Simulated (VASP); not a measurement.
Write the native input for VASP 6.6.1 that does the following.

```yaml
Task: single point
Functional: r2SCAN
Potentials_or_basis: VASP PAW PBE potentials, release 64 (Si, S, Se)
Cutoff: 520 eV
k_mesh: 12 × 12 × 1
Occupations: fermi-dirac, width 0.02 eV
Spin: no spin polarisation
Dipole_correction: yes
Further_INCAR_settings: ALGO = Normal; EDIFF = 1e-06; NBANDS = 15
```

System: SiSeS, a slab with vacuum.

```
CELL_PARAMETERS angstrom
3.33467 0.00000 0.00000
-1.66733 2.88791 0.00000
0.00000 0.00000 29.57198
ATOMIC_POSITIONS crystal
Si 0.33333 0.66667 0.30611
S 0.66667 0.33333 0.35441
Se 0.66667 0.33333 0.25250
```

The input as run:

POSCAR

```
SiSeS
1.0
    3.3346699388      0.0000000000      0.0000000000
   -1.6673349694      2.8879088803      0.0000000000
    0.0000000000      0.0000000000     29.5719780424
Si S Se
1 1 1
Direct
    0.3333333333      0.6666666667      0.3061146321
    0.6666666667      0.3333333333      0.3544136472
    0.6666666667      0.3333333333      0.2524982338
```

INCAR.step1

```
  PREC = Accurate
  ENCUT = 520
  ISMEAR = -1
  SIGMA = 0.02
  LREAL = False
  LASPH = True
  NELM = 60
  LDIPOL = True
  IDIPOL = 3
  DIPOL = 0.5 0.5 0.304
  NBANDS = 15
  GGA = PE
  ALGO = Normal
  EDIFF = 1E-4
  LWAVE = True
  LCHARG = False
```

INCAR.step2

```
  PREC = Accurate
  ENCUT = 520
  EDIFF = 1E-6
  ISMEAR = -1
  SIGMA = 0.02
  LREAL = False
  LASPH = True
  NELM = 60
  ALGO = Normal
  ISIF = 2
  LWAVE = False
  LCHARG = False
  LDIPOL = True
  IDIPOL = 3
  DIPOL = 0.5 0.5 0.304
  METAGGA = R2SCAN
  LMIXTAU = True
  NBANDS = 15
  ISTART = 1
```

KPOINTS

```
regular mesh
0
Gamma
  12 12 1
```

Potentials or basis: VASP PAW PBE potentials, release 64 (Si, S, Se).

Run with:

```bash
$ cat potpaw_PBE.64/Si/POTCAR potpaw_PBE.64/S/POTCAR potpaw_PBE.64/Se/POTCAR > POTCAR
$ cp INCAR.step1 INCAR
$ mpirun -np 1 vasp_std > vasp.out
$ cp INCAR.step2 INCAR
$ mpirun -np 1 vasp_std > vasp.out
```

It gave:

```
Largest force          : 0.026 eV/Å
Band gap on the k mesh : zero (bands 8 and 9 overlap by 0.29 eV)
```

Caveat: the PAW data sets were made with another functional, which shifts forces and pressure a little.

It took 7.7 min on 1 thread of Intel(R) Xeon(R) Platinum 8259CL CPU @ 2.50GHz (Skylake/Cascade Lake), with other jobs on the host, peak memory 0.51 GiB.
